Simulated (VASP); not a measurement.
# RbOs3 (I4/mmm) in VASP: a series of runs

Runs on RbOs3. Level: PBE. Tasks: single point, relaxation of cell and atoms.

Program: VASP 6.6.1. These are calculated values, not measurements. Logs are shortened: lines on timing, memory, paths and dates and some standing lists are left out, and cuts for length are marked.

### Step 1. The cell of the first run

The structure is tetragonal, space group I4/mmm (No. 139). The conventional cell has a = 4.445 Å, b = 4.445 Å, c = 6.896 Å, α = 90.00°, β = 90.00°, γ = 90.00°. Within 3.7 Å of Rb (site symmetry 4/mmm) lie 14 Os at 2.81 to 3.45 Å. Within 3.7 Å of Os (site symmetry 4/mmm) lie 8 Os at 2.81 Å and 6 Rb at 3.14 to 3.45 Å. Within 3.7 Å of Os (site symmetry -4m2) lie 4 Rb at 2.81 Å and 10 Os at 2.81 to 3.45 Å.

### Step 2. Single point, PBE

Contents of INCAR:

```
PREC = Accurate
ENCUT = 520
EDIFF = 1E-6
ISMEAR = 0
SIGMA = 0.1
LREAL = False
LASPH = True
NELM = 60
ALGO = Normal
ISIF = 2
LWAVE = False
LCHARG = False
GGA = PE
NBANDS = 24
```

Contents of KPOINTS:

```
Automatic mesh
0
Gamma
  6 6 6
```

Contents of POSCAR:

```
RbOs3
1.0
   -2.2224427061      2.2224427061      3.4480008741
    2.2224427061     -2.2224427061      3.4480008741
    2.2224427061      2.2224427061     -3.4480008741
Rb Os
1 3
Direct
    0.0000000000      0.0000000000      0.0000000000
    0.5000000000      0.5000000000      0.0000000000
    0.2500000000      0.7500000000      0.5000000000
    0.7500000000      0.2500000000      0.5000000000
```

Potentials or basis: VASP PAW PBE potentials, release 64 (Rb_sv, Os).

The run is started by

```console
> cat potpaw_PBE.64/Rb_sv/POTCAR potpaw_PBE.64/Os/POTCAR > POTCAR
> mpirun -np 1 vasp_std > vasp.out
```

OUTCAR:

```text
PREC = Accurate
   ENCUT = 520
   EDIFF = 1E-6
   ISMEAR = 0
   LREAL = False
   LASPH = True
   NELM = 60
   ISIF = 2
   GGA = PE

 ion  position               nearest neighbor table
   1  0.000  0.000  0.000-   4 2.81   3 2.81   3 2.81   4 2.81   3 2.81   4 2.81   4 2.81   3 2.81
                             2 3.14   2 3.14   2 3.14   2 3.14   2 3.45   2 3.45
   2  0.500  0.500  0.000-   3 2.81   4 2.81   3 2.81   4 2.81   3 2.81   4 2.81   3 2.81   4 2.81
                             1 3.14   1 3.14   1 3.14   1 3.14   1 3.45   1 3.45
   3  0.250  0.750  0.500-   1 2.81   2 2.81   1 2.81   2 2.81   1 2.81   2 2.81   1 2.81   2 2.81
                             4 3.14   4 3.14   4 3.14   4 3.14
   4  0.750  0.250  0.500-   2 2.81   1 2.81   1 2.81   2 2.81   1 2.81   2 2.81   2 2.81   1 2.81
                             3 3.14   3 3.14   3 3.14   3 3.14

  LATTYP: Found a body centered tetragonal cell.
 ALAT       =     4.4448854122
 C/A-ratio  =     1.5514464623

  Lattice vectors:

 A1 = (  -2.2224427061,   2.2224427061,   3.4480008741)
 A2 = (   2.2224427061,  -2.2224427061,   3.4480008741)
 A3 = (   2.2224427061,   2.2224427061,  -3.4480008741)

Analysis of symmetry for initial positions (statically):
=====================================================================
 Subroutine PRICEL returns:
 Original cell was already a primitive cell.

 Routine SETGRP: Setting up the symmetry group for a
 body centered tetragonal supercell.

 Subroutine GETGRP returns: Found 16 space group operations
 (whereof 16 operations were pure point group operations)
 out of a pool of 16 trial point group operations.

The static configuration has the point symmetry D_4h.

Analysis of symmetry for dynamics (positions and initial velocities):
=====================================================================
 Subroutine PRICEL returns:
 Original cell was already a primitive cell.

 Routine SETGRP: Setting up the symmetry group for a
 body centered tetragonal supercell.

 Subroutine GETGRP returns: Found 16 space group operations
 (whereof 16 operations were pure point group operations)
 out of a pool of 16 trial point group operations.

The dynamic configuration has the point symmetry D_4h.

 Subroutine INISYM returns: Found 16 space group operations
 (whereof 16 operations are pure point group operations),
 and found     1 'primitive' translations

----------------------------------------------------------------------------------------

                                     Primitive cell

  volume of cell :      68.1222

  direct lattice vectors                    reciprocal lattice vectors
    -2.222442706  2.222442706  3.448000874     0.000000000  0.224977678  0.145011564
     2.222442706 -2.222442706  3.448000874     0.224977678  0.000000000  0.145011564
     2.222442706  2.222442706 -3.448000874     0.224977678  0.224977678  0.000000000

  length of vectors
     4.665534609  4.665534609  4.665534609     0.267662678  0.267662678  0.318166484

  position of ions in fractional coordinates (direct lattice)
     0.000000000  0.000000000  0.000000000
     0.500000000  0.500000000  0.000000000
     0.250000000  0.750000000  0.500000000
     0.750000000  0.250000000  0.500000000

  ion indices of the primitive-cell ions
   primitive index   ion index
                 1           1
                 2           2
                 3           3
                 4           4

----------------------------------------------------------------------------------------

 KPOINTS: Automatic mesh

Automatic generation of k-mesh.
 Grid dimensions read from file:
 generate k-points for:    6    6    6

 Generating k-lattice:

  Cartesian coordinates                     Fractional coordinates (reciprocal lattice)
     0.000000000  0.037496280  0.024168594     0.166666667  0.000000000  0.000000000
     0.037496280  0.000000000  0.024168594     0.000000000  0.166666667  0.000000000
     0.037496280  0.037496280  0.000000000     0.000000000  0.000000000  0.166666667

  Length of vectors
     0.044610446  0.044610446  0.053027747

  Shift w.r.t. Gamma in fractional coordinates (k-lattice)
     0.000000000  0.000000000  0.000000000

 Subroutine IBZKPT returns following result:
 ===========================================

 Found     30 irreducible k-points:

 Following reciprocal coordinates:
            Coordinates               Weight
  0.000000  0.000000  0.000000      1.000000
  0.166667 -0.000000  0.000000      8.000000
  0.333333 -0.000000  0.000000      8.000000
  0.500000  0.000000  0.000000      4.000000
  0.166667  0.166667  0.000000      8.000000
  0.333333  0.166667  0.000000     16.000000
[... 16 lines left out ...]
 -0.333333 -0.333333  0.166667      8.000000
 -0.166667 -0.333333  0.166667      8.000000
 [... further k-points ...]
   k-points           NKPTS =     30   k-points in BZ     NKDIM =     30   number of bands    NBANDS=     24
   number of dos      NEDOS =    301   number of ions     NIONS =      4
   total plane-waves  NPLWV =  46656
   dimension x,y,z NGX =    36 NGY =   36 NGZ =   36
   dimension x,y,z NGXF=    72 NGYF=   72 NGZF=   72
   ions per type =               1   3
   NGX,Y,Z   is equivalent  to a cutoff of  12.83, 12.83, 12.83 a.u.
   NGXF,Y,Z  is equivalent  to a cutoff of  25.66, 25.66, 25.66 a.u.
 SYSTEM =  unknown system
   PREC   = accura    normal or accurate (medium, high low for compatibility)
   ISTART =      0    job   : 0-new  1-cont  2-samecut
   ICHARG =      2    charge: 1-file 2-atom 10-const
   ISPIN  =      1    spin polarized calculation?
   LNONCOLLINEAR =      F non collinear calculations
   LSORBIT =      F    spin-orbit coupling
   LASPH  =      T    aspherical Exc in radial PAW
   ENCUT  =  520.0 eV  38.22 Ry    6.18 a.u.   8.67  8.67  8.67*2*pi/ulx,y,z
   NELM   =     60;   NELMIN=  2; NELMDL= -5     # of ELM steps
   EDIFF  = 0.1E-05   stopping-criterion for ELM
   LREAL  =      F    real-space projection
   EDIFFG = 0.1E-04   stopping-criterion for IOM
   NSW    =      0    number of steps for IOM
   IBRION =     -1    ionic relax: 0-MD 1-quasi-New 2-CG
   NFREE  =      0    steps in history (QN), initial steepest desc. (CG)
   ISIF   =      2    stress and relaxation
   ISYM   =      2    0-nonsym 1-usesym 2-fastsym
   POTIM  = 0.5000    time-step for ionic-motion
   TEBEG  =    0.0;   TEEND  =   0.0 temperature during run
   PSTRESS=    0.0 pullay stress
   NELECT =      33.0000    total number of electrons
   NUPDOWN=      -1.0000    fix difference up-down
   EMIN   =  10.00;   EMAX   =-10.00  energy-range for DOS
   EFERMI =   0.00;   METHOD = LEGACY
   ISMEAR =     0;   SIGMA  =   0.10  broadening in eV -4-tet -1-fermi 0-gaus
   EFERMI_NEDOS =   21; number of points for ismear=-14 and -15
   IALGO  =     38    algorithm
   IMIX   =      4    mixing-type and parameters
     AMIX     =   0.40;   BMIX     =  1.00
     AMIX_MAG =   1.60;   BMIX_MAG =  1.00
  volume/ion in A,a.u.               =      17.03       114.93
  Fermi-wavevector in a.u.,A,eV,Ry     =   1.285731  2.429679 22.491834  1.653103
  Thomas-Fermi vector in A             =   2.417847
   LORBIT       =      0    0 simple, 1 ext, 2 COOP (PROOUT), +10 PAW based schemes
   GGA     = PE    functional components
   LHFCALC =     F    Hartree Fock is set to
   AEXX    =    0.0000 exact exchange contribution
   IVDW    =     0    specifies the selected vdW correction
   LEPSILON=     F    determine dielectric tensor
   LRPA    =     F    only Hartree local field effects (RPA)
 non-spin polarized calculation
 Gauss-broadening in eV      SIGMA  =   0.10
  energy-cutoff  :      520.00
  volume of cell :       68.12
 maximum number of plane-waves:      1853
   NGX = 17   NGY = 17   NGZ = 17

 number of electron      33.0000001 magnetization

 Free energy of the ion-electron system (eV)
  ---------------------------------------------------
  ext. energy  EPLUGINS =         0.00000000
  ---------------------------------------------------
  free energy    TOTEN  =       -26.25291866 eV

  energy without entropy =      -26.22913706  energy(sigma->0) =      -26.24102786

 E-fermi :   6.5638     XC(G=0): -12.5907

 val. band max:        6.5624739741   @ k =  -0.1667   0.1667   0.0000
 cond. band min:       6.5903082132   @ k =  -0.3333  -0.3333   0.1667
 fundamental gap:      0.0278342391
 Fermi energy:         6.5637742486

 k-point     1 :       0.0000    0.0000    0.0000
  band No.  band energies     occupation
      1     -20.2071      2.00000
      2      -5.0614      2.00000
      3      -4.9872      2.00000
      4      -4.9872      2.00000
      5      -0.9161      2.00000
      6       1.4403      2.00000
[... 16 lines left out ...]
     23      12.0391      0.00000
     24      12.2375      0.00000

 k-point     2 :       0.1667   -0.0000    0.0000
  band No.  band energies     occupation
      1     -20.1940      2.00000
      2      -5.1984      2.00000
      3      -5.0459      2.00000
      4      -4.9923      2.00000
      5      -0.2398      2.00000
      6       1.7633      2.00000
[... 16 lines left out ...]
     23      11.8642      0.00000
     24      12.5755      0.00000

 k-point     3 :       0.3333   -0.0000    0.0000
  band No.  band energies     occupation
      1     -20.1683      2.00000
      2      -5.4453      2.00000
      3      -5.0680      2.00000
      4      -4.9991      2.00000
      5       1.1120      2.00000
      6       2.5024      2.00000
[... 16 lines left out ...]
     23      11.4086      0.00000
     24      12.9582      0.00000
[... 514 lines left out ...]
 k-point    23 :      -0.3333   -0.3333    0.1667
  band No.  band energies     occupation
      1     -20.1569      2.00000
      2      -5.4483      2.00000
      3      -5.0015      2.00000
      4      -4.9873      2.00000
      5       1.3720      2.00000
      6       1.9332      2.00000
[... 16 lines left out ...]
     23      10.6056      0.00000
     24      13.2070      0.00000

 k-point    24 :      -0.1667   -0.3333    0.1667
  band No.  band energies     occupation
      1     -20.1721      2.00000
      2      -5.4333      2.00000
      3      -5.0027      2.00000
      4      -4.9340      2.00000
      5       0.9417      2.00000
      6       2.1459      2.00000
[... 16 lines left out ...]
     23      10.8556      0.00000
     24      12.7950      0.00000

 [... further k-points ...]

------------------------ aborting loop because EDIFF is reached ----------------------------------------

  FORCE on cell =-STRESS in cart. coord.  units (eV):
  Direction    XX          YY          ZZ          XY          YZ          ZX
  --------------------------------------------------------------------------------------
  -------------------------------------------------------------------------------------
  Total        0.3218438      0.3218438      0.2918883      0.0000000      0.0000000      0.0000000
  in kB        7.5695012      7.5695012      6.8649724      0.0000000      0.0000000      0.0000000
  external PRESSURE =       7.3346583 kB  Pullay stress =       0.0000000 kB

 VOLUME and BASIS-vectors are now :
 -----------------------------------------------------------------------------
  energy-cutoff  :      520.00
  volume of cell :       68.12
      direct lattice vectors                 reciprocal lattice vectors
    -2.222442706  2.222442706  3.448000874     0.000000000  0.224977678  0.145011564
     2.222442706 -2.222442706  3.448000874     0.224977678  0.000000000  0.145011564
     2.222442706  2.222442706 -3.448000874     0.224977678  0.224977678  0.000000000

 POSITION                                       TOTAL-FORCE (eV/Angst)
 -----------------------------------------------------------------------------------
      0.00000      0.00000      0.00000         0.000000     -0.000000      0.000000
      0.00000      0.00000      3.44800         0.000000     -0.000000      0.000000
      2.22244      0.00000      1.72400        -0.000000      0.000000      0.000000
      0.00000      2.22244      1.72400         0.000000     -0.000000     -0.000000
 -----------------------------------------------------------------------------------
    total drift:                               -0.000000      0.000000      0.000000

  FREE ENERGIE OF THE ION-ELECTRON SYSTEM (eV)
  ---------------------------------------------------
  free  energy   TOTEN  =       -26.2529186632 eV

  energy  without entropy=      -26.2291370639  energy(sigma->0) =      -26.24102786
```

Run time: 33 s. Hardware: 1 thread of Intel Xeon Platinum 8488C (Sapphire Rapids), shared host; peak memory 0.22 GiB.

Results:

```
Free energy            : -26.2529 eV
Pressure               : 0.7 GPa
Band gap on the k mesh : zero (an odd number of electrons rules out a gap without spin polarisation)
```

Caveat: spin-orbit coupling is left out, which moves the levels of the heavy elements.

### Step 3. Relaxation of cell and atoms, PBE

This run uses another cell than the first one, of 20.33 Å³/atom.

Contents of INCAR:

```
SYSTEM = RbOs3
PREC = Accurate ; ENCUT = 600
EDIFF = 1E-6 ; ISMEAR = 0
SIGMA = 0.1 ; LREAL = .FALSE.
LASPH = .TRUE. ; NELM = 80
ALGO = Fast ; ISIF = 3
LWAVE = .FALSE. ; LCHARG = .FALSE.
GGA = PE ; IBRION = 2
NSW = 90 ; EDIFFG = -0.04
```

Contents of KPOINTS:

```
Automatic mesh
0
G
  6 6 6
  0 0 0
```

Contents of POSCAR:

```
RbOs3
1.0
   -2.0878725802      2.0878725802      4.6638192701
    2.0878725802     -2.0878725802      4.6638192701
    2.0878725802      2.0878725802     -4.6638192701
Rb Os
1 3
Direct
    0.0000000000      0.0000000000      0.0000000000
    0.5000000000      0.5000000000      0.0000000000
    0.2500000000      0.7500000000      0.5000000000
    0.7500000000      0.2500000000      0.5000000000
```

Potentials or basis: VASP PAW PBE potentials, release 64 (Rb_sv, Os).

The run is started by

```console
> cat potpaw_PBE.64/Rb_sv/POTCAR potpaw_PBE.64/Os/POTCAR > POTCAR
> mpirun -np 1 vasp_std > vasp.out
```

Run time: 24 min. Hardware: 1 thread of Intel Xeon Platinum 8488C (Sapphire Rapids), shared host; peak memory 0.41 GiB.

The run converged. Its results:

| Quantity | Value |
| --- | --- |
| Free energy | -26.2546 eV |
| Relaxed volume | 17.09 Å³/atom |
| Relaxed cell | a = 4.671 Å, b = 4.671 Å, c = 4.671 Å, α = 123.10°, β = 123.10°, γ = 84.71° |
| Space group after relaxing (to 0.1 Å) | I4/mmm (No. 139) |
| Pressure after relaxing | 0.1 GPa |
| Band gap on the k mesh | zero (an odd number of electrons rules out a gap without spin polarisation) |

Final structure:
```yaml
crystal:
  lattice:
    - [-2.22520, 2.22520, 3.45186]
    - [2.22520, -2.22520, 3.45186]
    - [2.22520, 2.22520, -3.45186]
  atoms:
    - { symbol: Rb, position: [0.00000, 0.00000, 0.00000] }
    - { symbol: Os, position: [0.50000, 0.50000, 0.00000] }
    - { symbol: Os, position: [0.25000, 0.75000, 0.50000] }
    - { symbol: Os, position: [0.75000, 0.25000, 0.50000] }
```

Levels at points of the mesh, in eV from the Fermi level:
```tsv
k point	band 15	band 16	band 17	band 18	band 19	band 20
(0.00, 0.00, 0.00)	-0.60	-0.36	-0.15	0.29	0.33	0.96
(0.50, 0.00, 0.00)	-1.99	-1.81	-0.11	0.09	0.87	1.34
(0.50, 0.50, 0.00)	-0.74	-0.59	-0.04	0.56	0.60	1.24
(0.50, 0.50, 0.50)	-0.28	0.42	0.54	0.57	0.57	1.35
```

Caveat: the volume moved by over 15 % at a fixed basis, so the end points are rough; spin-orbit coupling is left out, which moves the levels of the heavy elements.

### Step 4. Single point, PBE

Contents of INCAR:

```
ALGO = Fast ; EDIFF = 1E-6
ENCUT = 520 ; GGA = PE
ISIF = 2 ; ISMEAR = 0
LASPH = True ; LCHARG = True
LELF = True ; LREAL = False
LVHAR = True ; LWAVE = False
NBANDS = 24 ; NELM = 60
PREC = Accurate ; SIGMA = 0.1
```

Contents of KPOINTS:

```
k-points
0
Gamma
  14 14 14
```

Contents of POSCAR:

```
RbOs3
1.0
   -2.2339834234      2.2339834234      3.4172023678
    2.2339834234     -2.2339834234      3.4172023678
    2.2339834234      2.2339834234     -3.4172023678
Rb Os
1 3
Direct
    0.0000000000      0.0000000000      0.0000000000
    0.5000000000      0.5000000000      0.0000000000
    0.2500000000      0.7500000000      0.5000000000
    0.7500000000      0.2500000000      0.5000000000
```

The run is started by

```console
> cat potpaw_PBE.64/Rb_sv/POTCAR potpaw_PBE.64/Os/POTCAR > POTCAR
> mpirun -np 1 vasp_std > vasp.out
```

Run time: 5.6 min. Hardware: 1 thread of Intel Xeon Platinum 8488C (Sapphire Rapids), shared host; peak memory 0.48 GiB.

Results (log left out):

```
Free energy            : -26.2488 eV
Pressure               : 0.7 GPa
Band gap on the k mesh : zero (an odd number of electrons rules out a gap without spin polarisation)
```

Levels at points of the mesh, in eV from the Fermi level:
```
           k point  band 15  band 16  band 17  band 18  band 19  band 20
(0.00, 0.00, 0.00)    -0.61    -0.39    -0.11     0.31     0.36     0.91
(0.50, 0.00, 0.00)    -2.02    -1.81    -0.10     0.08     0.92     1.32
(0.50, 0.50, 0.00)    -0.66    -0.59     0.01     0.53     0.58     1.29
(0.50, 0.50, 0.50)    -0.32     0.32     0.53     0.53     0.67     0.87
```

Caveat: spin-orbit coupling is left out, which moves the levels of the heavy elements.

### Step 5. Summary

```tsv
task	cell	k mesh	cutoff (eV)	gap on the mesh (eV)	pressure (GPa)
single point	a = 4.666 Å, angles 123.1, 123.1, 84.7°, 4 atoms	6 × 6 × 6	520	none	0.7
relaxation of cell and atoms	relaxed from a = 5.520 Å, angles 135.6, 135.6, 64.7°, 4 atoms	6 × 6 × 6	600	none	0.1
single point	a = 4.654 Å, angles 122.6, 122.6, 85.5°, 4 atoms	14 × 14 × 14	520	none	0.7
```

Alike in all rows: level PBE; potentials or basis VASP PAW PBE potentials, release 64 (Rb_sv, Os); no spin polarisation; smearing gaussian 0.1 eV.

Caveats: spin-orbit coupling is left out, which moves the levels of the heavy elements; the volume moved by over 15 % at a fixed basis, so the end points are rough (at least some runs).

Total energies depend on the potentials used, so only differences within one code and one set of settings carry meaning.

The gap in the log of VASP goes by the Fermi energy; the results here count the filled bands.